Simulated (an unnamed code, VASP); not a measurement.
**Two plane-wave programs on HfO2**

```
Hf O
1.0
     3.55802    0.00000    0.00000
     0.00000    3.55802    0.00000
     0.00000    0.00000    5.17186
Hf O
2 4
Direct
  0.00000 0.00000 0.00000
  0.50000 0.50000 0.50000
  0.00000 0.50000 0.19721
  0.50000 0.00000 0.30279
  0.50000 0.00000 0.80279
  0.00000 0.50000 0.69721
```

Alike in both runs: task relaxation of cell and atoms; functional PBE; k mesh 8 × 8 × 5; occupations fermi-dirac, width 0.05 eV; no spin polarisation; Hubbard terms Hf d U = 3.0 eV.

|  | VASP | unnamed code |
| --- | --- | --- |
| version | VASP 6.6.1 | unnamed code |
| potentials or method | VASP PAW PBE potentials, release 64 (Hf_pv, O) | unnamed-code PAW |
| plane-wave cutoff (eV) | 600 | 420 |
| valence electrons in the cell | 44 | 76 |

VASP gave:

* gap on the k mesh at the Fermi level, each at its own relaxed structure (eV): 4.65
* relaxed volume (Å³/atom): 11.41
* relaxed length of the cell vector where the two differ most in proportion (Å): 5.202

Problem. Estimate the unnamed code's values.

Solution. gap on the k mesh at the Fermi level, each at its own relaxed structure (eV): 5.00; relaxed volume (Å³/atom): 11.51; relaxed length of the cell vector where the two differ most in proportion (Å): 5.253.

The programs project onto different local orbitals, so the same U acts differently, and such runs can settle in different states. VASP's potentials hold 44 valence electrons a cell and the unnamed code's 76, so a difference there can come from the potentials and not from the codes.

Spin-orbit coupling is off throughout. Noted on the unnamed code's run: odd divisions of the mesh miss points on the zone boundary, where band edges often lie, so the gap on the mesh can be too wide; the plane-wave basis is chosen anew once the cell has moved, so the energies of steps on either side of that aren't comparable.

Cost of the runs:

- unnamed code: 48 s of wall time on 2 threads of an Arm Neoverse V2, started by `dft run input.yaml --threads 2 --pin off --max-ram 5632MiB --backend cpu --events-out ev --progress --plain --runs-dir out`.

Each run was timed once on a shared host, so it is rough. The unnamed code's time covers its whole relaxation, of 9 steps. The unnamed code was a development build. These times show the scale of the cost.
